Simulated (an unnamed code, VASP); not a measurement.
**One calculation of Ti4W, two programs**

```
CELL_PARAMETERS angstrom
2.29308 1.32391 4.62728
-2.29308 1.32391 4.62728
0.00000 -2.64782 4.62728
ATOMIC_POSITIONS crystal
Ti 0.89720 0.89720 0.89720
Ti 0.10280 0.10280 0.10280
Ti 0.31625 0.31625 0.31625
Ti 0.68375 0.68375 0.68375
W 0.50000 0.50000 0.50000
```

Alike in both runs: task single point; functional PBEsol; k mesh 12 × 12 × 12; occupations gaussian, width 0.1 eV; no spin polarisation.

```csv
,VASP,unnamed code
version,VASP 6.6.1,unnamed code
potentials or method,"VASP PAW PBE potentials, release 64 (Ti_sv, W_sv)","scalar-relativistic, plane waves, PAW"
plane-wave cutoff (eV),520,420
valence electrons in the cell,62,62
```

VASP gave:

| Property | Result |
| --- | --- |
| gap on the k mesh at the Fermi level (eV) | none |
| pressure (GPa) | -5.3 |
| traceless stress, the component that is largest in VASP (GPa) | -0.04 |
| rms of the force components (eV/Å) | 0.027 |

Problem. Estimate the unnamed code's values.

Solution. gap on the k mesh at the Fermi level (eV): none; pressure (GPa): -5.2; traceless stress, the component that is largest in VASP (GPa): -0.15; rms of the force components (eV/Å): 0.035.

VASP's potentials were made for PBE, not for PBEsol. Atom by atom the forces differ by 0.008 eV/Å (rms over components). A gap of «none» marks a metal or a gap that the smearing closes.

Spin-orbit coupling is off throughout.

Cost of the runs:

- unnamed code: 141 s of wall time on 1 thread of an Arm Neoverse V2, started by `dft run input.yaml --threads 1 --pin off --max-ram 3072MiB --backend cpu --events-out ev --progress --plain --runs-dir out`.

Each run was timed once on a shared host, so it is rough. A run may also have computed things that aren't shown. The unnamed code was a development build. These times show the scale of the cost.
